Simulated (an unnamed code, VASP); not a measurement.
GaBiSe4: VASP beside the unnamed code

```xyz
6
Lattice="5.6688 0.0000 0.0000 0.0000 5.6688 0.0000 0.0000 0.0000 5.6823" Properties=species:S:1:pos:R:3 pbc="T T T"
Ga    0.0000    0.0000    0.0000
Bi    2.8344    2.8344    2.8411
Se    0.0000    2.8344    2.8411
Se    2.8344    0.0000    2.8411
Se    0.0000    0.0000    2.8411
Se    2.8344    2.8344    0.0000
```

Alike in both runs: functional PBE; k mesh 8 × 8 × 8; occupations gaussian, width 0.1 eV; no spin polarisation.

The unnamed code relaxed the structure, and its values are those at the end. VASP's run is a single point on that final structure, the one shown.

|  | VASP | unnamed code |
| --- | --- | --- |
| version | VASP 6.6.1 | unnamed code |
| potentials or method | VASP PAW PBE potentials, release 64 (Ga_d, Bi_d, Se) | scalar-relativistic, plane waves, PAW |
| plane-wave cutoff (eV) | 520 | 420 |
| valence electrons in the cell | 52 | 92 |

```tsv
	VASP	unnamed code	unnamed code less VASP
gap on the k mesh at the Fermi level (eV)	none	none	-
pressure (GPa)	0.0	0.0	-0.01
```

A gap of «none» marks a metal or a gap that the smearing closes. VASP's potentials hold 52 valence electrons a cell and the unnamed code's 92, so a difference there can come from the potentials and not from the codes.

Spin-orbit coupling is off throughout.

Cost of the runs:

|  | VASP | unnamed code |
| --- | --- | --- |
| wall time | not given | 5.9 min |
| run on | 1 core | 1 thread |
| processor | AMD EPYC 9R45 (Zen 5) | AMD EPYC (Zen 3) |
| launch command | `mpirun -np 1 vasp_std > vasp.out` | `dft run input.yaml --threads 1 --pin off --max-ram 2560MiB --backend cpu --events-out ev --progress --plain --runs-dir out` |

Each run was timed once on a shared host, so it is rough. The unnamed code's time covers its whole relaxation, of 5 steps. The unnamed code was a development build.
